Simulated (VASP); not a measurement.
Ir: single point with r2SCAN

System: Ir, a slab with vacuum.

```
Ir
1.0
     2.71828    0.00000    0.00000
     0.00000    2.71828    0.00000
     0.00000    0.00000   22.76634
Ir
4
Direct
  0.50000 0.50000 0.37336
  0.00000 0.00000 0.45779
  0.50000 0.50000 0.54277
  0.00000 0.00000 0.62288
```

- Program: VASP 6.6.1
- Task: single point
- Functional: r2SCAN
- Potentials or basis: VASP PAW PBE potentials, release 64 (Ir_sv_GW)
- Cutoff: 460 eV
- k mesh: 11 × 11 × 1
- Occupations: gaussian, width 0.1 eV
- Spin: no spin polarisation

```json
{
 "Largest force": "0.995 eV/Å",
 "Band gap on the k mesh": "zero (bands 34 and 35 overlap by 1.97 eV)"
}
```

Forces in eV/Å, atoms in the order of the input:
```
Ir   0.000  0.000  0.995
Ir   0.000  0.000 -0.989
Ir   0.000  0.000 -0.003
Ir   0.000  0.000 -0.004
```

Levels at points of the mesh, in eV from the Fermi level:
```
           k point  band 31  band 32  band 33  band 34  band 35  band 36  band 37  band 38
(0.00, 0.00, 0.00)    -1.36    -1.07    -0.25    -0.09    -0.09     0.23     0.79     1.05
```

Run time: 12 min on 1 thread of Intel(R) Xeon(R) Platinum 8488C (Sapphire Rapids), on a shared host, peak memory 0.3 GiB.

Caveat: the PAW data sets were made with another functional, which shifts forces and pressure a little; spin-orbit coupling is left out, which moves the levels of the heavy elements.
